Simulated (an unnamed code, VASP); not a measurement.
# BaLaS in VASP and in the unnamed code

File INCAR:

```
SYSTEM = BaLaS
ALGO = Normal ; EDIFF = 1E-7
EDIFFG = -0.04 ; ENCUT = 600
GGA = PE ; IBRION = 2
ISIF = 3 ; ISMEAR = 0
LASPH = .True. ; LCHARG = .False.
LREAL = .False. ; LWAVE = .False.
NELM = 60 ; NSW = 90
PREC = Accurate ; SIGMA = 0.1
```

File KPOINTS:

```
k-points
0
Gamma
  4 4 4
  0 0 0
```

The input POSCAR:

```
BaLaS
1.0
    4.0097017900      0.0000000000      0.0000000000
    0.0000000000      4.0097017900      0.0000000000
    0.0000000000      0.0000000000      6.4115867700
Ba La S
1 1 1
Direct
    0.5000000000      0.5000000000      0.0000000000
    0.5000000000      0.5000000000      0.5000000000
    0.0000000000      0.0000000000      0.0000000000
```

Input for the unnamed code:

```yaml
crystal:
  lattice:
    - [4.00970179, 0.0, 0.0]
    - [0.0, 4.00970179, 0.0]
    - [0.0, 0.0, 6.41158677]
  atoms:
    - { symbol: Ba, position: [0.5, 0.5, 0.0] }
    - { symbol: La, position: [0.5, 0.5, 0.5] }
    - { symbol: S, position: [0.0, 0.0, 0.0] }
basis:
  ecutwfc: 420
kpoints:
  mp_grid: { grid: [4, 4, 4] }
hamiltonian:
  xc: pbe
scf:
  occupations: { method: gaussian, width: 0.1 }
  lower_state_search: "off"
output:
  forces: true
  stress: true
  eigenvalues: true
relax:
  adjacent_minimum: "off"
  f_tol: 0.04
  max_steps: 70
  cell: { stress_tol: 0.4 }
```

Alike in both runs: task relaxation of cell and atoms; functional PBE; k mesh 4 × 4 × 4; occupations gaussian, width 0.1 eV; no spin polarisation.

```csv
,VASP,unnamed code
version,VASP 6.6.1,unnamed code
potentials or method,"VASP PAW PBE potentials, release 64 (Ba_sv, La, S), cutoff 600 eV","scalar-relativistic, plane waves, PAW"
valence electrons in the cell,27,27
```

```tsv
	VASP	unnamed code	unnamed code less VASP
gap on the k mesh at the Fermi level, each at its own relaxed structure (eV)	none	none	-
relaxed volume (Å³/atom)	56.29	54.21	-2.080
relaxed cell length with the largest relative difference (Å)	9.493	9.241	-0.2519
```

A gap of «none» marks a metal or a gap that the smearing closes.

The k mesh is coarse, so the values compare programs but aren't converged. Neither program's run includes spin-orbit coupling. Noted on VASP's run: the volume moved by over 15 %.

Wall times: PBE cell relaxation in the unnamed code, 41 s on one thread of Arm Neoverse V2. The hosts were shared with other jobs. The unnamed code was a development build.
